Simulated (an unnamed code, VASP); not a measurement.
One calculation of SbO5, two programs

```
Sb O
1.0
     3.31105    0.00000    0.00000
    -1.65552    2.86745    0.00000
     0.00000    0.00000   10.60105
Sb O
1 5
Cartesian
  0.0000 0.0000 0.0000
  1.6555 0.9558 9.3938
  0.0000 0.0000 5.9490
  1.6555 0.9558 5.3005
  0.0000 0.0000 4.6521
  1.6555 0.9558 1.2073
```

Change from the starting cell: species swapped into the MgCd5 type (P-6m2, No. 187).

Alike in both runs: functional PBE; k mesh 12 × 12 × 4; occupations gaussian, width 0.1 eV; no spin polarisation.

The unnamed code relaxed the structure, and its values are those at the end. VASP's run is a single point on that final structure, the one shown.

|  | VASP | unnamed code |
| --- | --- | --- |
| version | VASP 6.6.1 | unnamed code |
| potentials or method | VASP PAW PBE potentials, release 64 (Sb_d_GW, O) | scalar-relativistic, plane waves, PAW |
| plane-wave cutoff (eV) | 700 | 420 |
| valence electrons in the cell | 45 | 45 |

The unnamed code gave:

```
gap on the k mesh at the Fermi level (eV) : none
pressure (GPa)                            : 0.0
rms of the force components (eV/Å)        : 0.000
```

Task: What did VASP give for the same quantities?

Result: gap on the k mesh at the Fermi level (eV): none; pressure (GPa): 0.2; rms of the force components (eV/Å): 0.203.

A gap of «none» marks a metal or a gap that the smearing closes. One of these differences is far larger than is usual between the two programs; its cause wasn't traced.

Spin-orbit coupling is off throughout.

Cost of the runs:

|  | unnamed code | VASP |
| --- | --- | --- |
| wall time | 273 s | not given |
| run on | 1 thread | 1 core |
| processor | Arm Neoverse V1 | Intel Xeon 6975P-C (Granite Rapids) |
| launch command | `dft run input.yaml --threads 1 --pin off --max-ram 2560MiB --backend cpu --events-out ev --progress --plain --runs-dir out` | `mpirun -np 1 vasp_std > vasp.out` |

Each run was timed once on a host shared with other jobs, which can slow it. The unnamed code's time covers its whole relaxation, of 16 steps. The unnamed code was a development build. These times show the scale of the cost.
